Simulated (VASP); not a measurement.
Here is a VASP 6.6.1 calculation.

File POSCAR:

```
CuCl
1.0
    1.8942224161      1.0936298218      3.0929521867
   -1.8942224161      1.0936298218      3.0929521867
    0.0000000000     -2.1872596437      3.0929521867
Cu Cl
1 1
Direct
    0.9914879731      0.9914879731      0.9914879731
    0.2415120269      0.2415120269      0.2415120269
```

INCAR.step1

```
  ALGO = Normal
  EDIFF = 1E-5
  ENCUT = 580
  GGA = PE
  GGA_COMPAT = False
  ISIF = 2
  ISMEAR = 0
  KPAR = 4
  LASPH = True
  LCHARG = False
  LREAL = False
  LWAVE = True
  NBANDS = 16
  NELM = 120
  PREC = Accurate
  SIGMA = 0.01
```

Contents of INCAR.step2:

```
  AEXX = 0.1
  ALGO = Normal
  EDIFF = 1E-6
  ENCUT = 580
  GGA_COMPAT = False
  ISIF = 2
  ISMEAR = 0
  ISTART = 1
  KPAR = 4
  LASPH = True
  LCHARG = False
  LHFCALC = True
  LMIXTAU = True
  LREAL = False
  LWAVE = False
  METAGGA = R2SCAN
  NBANDS = 16
  NELM = 120
  PREC = Accurate
  PRECFOCK = Normal
  SIGMA = 0.01
```

File KPOINTS:

```
k-points
0
Gamma
  6 6 6
```

Potentials or basis: VASP PAW PBE potentials, release 64 (Cu, Cl).

Command:

```sh
$ cat potpaw_PBE.64/Cu/POTCAR potpaw_PBE.64/Cl/POTCAR > POTCAR
$ cp INCAR.step1 INCAR
$ mpirun -np 4 vasp_std > vasp.out
$ cp INCAR.step2 INCAR
$ mpirun -np 4 vasp_std > vasp.out
```

Task: What does it give for the band gap on the k mesh?

Result: 1.90 eV.

Task: Estimate the pressure.

Result: 0.4 GPa.

Caveat: the PAW data sets were made with another functional, which shifts forces and pressure a little.

The r2SCANh single point behind this (2 atoms in its input) took 22 min of wall time on 4 MPI ranks of Intel Xeon Platinum 8259CL (Skylake/Cascade Lake). The host was shared with other jobs, which can slow a run.
